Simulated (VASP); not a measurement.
Rh, 1 atom in the cell. The structure is cubic, space group Fm-3m (No. 225). The conventional cell has a = 3.756 Å, b = 3.756 Å, c = 3.756 Å, α = 90.00°, β = 90.00°, γ = 90.00°. Within 3.5 Å of Rh (site symmetry m-3m) lie 12 Rh at 2.66 Å. 

- Program: VASP 6.6.1
- Task: single point
- Functional: LDA
- Potentials or basis: VASP PAW LDA potentials, release 64 (Rh_pv)
- Cutoff: 500 eV
- k mesh: 16 × 16 × 16
- Occupations: fermi-dirac, width 0.1 eV
- Spin: no spin polarisation
- Dipole correction: no
- Further INCAR settings: ALGO = Normal; EDIFF = 1e-06; NBANDS = 14

Potentials or basis: VASP PAW LDA potentials, release 64 (Rh_pv).

Launch:

```sh
$ cat potpaw_LDA.64/Rh_pv/POTCAR > POTCAR
$ mpirun -np 1 vasp_std > vasp.out
```

Hardware: 1 thread of Intel Xeon 8481C, with other jobs on the host.

Question: How long does it take, and how much memory?

Answer: It took 17 s on 1 thread of Intel Xeon 8481C, with other jobs on the host, peak memory 0.14 GiB. Counts: scf iterations 11, k points 145.
